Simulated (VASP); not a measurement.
Wanted: the native input for a VASP 6.6.1 run.

- Task: relaxation of cell and atoms
- Functional: LDA
- Potentials or basis: VASP PAW LDA potentials, release 64 (W_sv)
- Cutoff: 500 eV
- k mesh: 22 × 22 × 22
- Occupations: fermi-dirac, width 0.05 eV
- Spin: no spin polarisation
- Dipole correction: no
- Further INCAR settings: ALGO = Normal; EDIFF = 1e-07; IBRION = 2; EDIFFG = -0.003; NSW = 100; ISIF = 3

The structure of W lies in POSCAR:

```
W
1.0
   -1.5823450000      1.5823450000      1.5823450000
    1.5823450000     -1.5823450000      1.5823450000
    1.5823450000      1.5823450000     -1.5823450000
W
1
Direct
    0.0000000000      0.0000000000      0.0000000000
```

The input as run:

INCAR

```
PREC = Accurate
ENCUT = 500
EDIFF = 1E-7
ISMEAR = -1
SIGMA = 0.05
LREAL = False
LASPH = True
NELM = 120
ALGO = Normal
ISIF = 3
LWAVE = False
LCHARG = False
IBRION = 2
NSW = 100
EDIFFG = -0.003
GGA_COMPAT = False
NELMIN = 4
```

KPOINTS

```
Automatic mesh
0
Gamma
  22 22 22
```

Potentials or basis: VASP PAW LDA potentials, release 64 (W_sv).

Command:

```bash
$ cat potpaw_LDA.64/W_sv/POTCAR > POTCAR
$ mpirun -np 1 vasp_std > vasp.out
```

It gave:

```
Relaxed volume                        : 15.50 Å³/atom
Relaxed cell                          : a = 2.720 Å, b = 2.720 Å, c = 2.720 Å, α = 109.47°, β = 109.47°, γ = 109.47°
Space group after relaxing (to 0.1 Å) : Im-3m (No. 229)
Energy gained by relaxing             : 7.8 meV/atom
Ionic steps                           : 7
Pressure after relaxing               : 0.0 GPa
Band gap on the k mesh                : zero (bands 7 and 8 overlap by 6.61 eV)
```

Caveat: spin-orbit coupling is left out, which moves the levels of the heavy elements.

Run time: 2.6 min on 1 thread of Intel Xeon 8481C (shared host), peak memory 0.18 GiB.
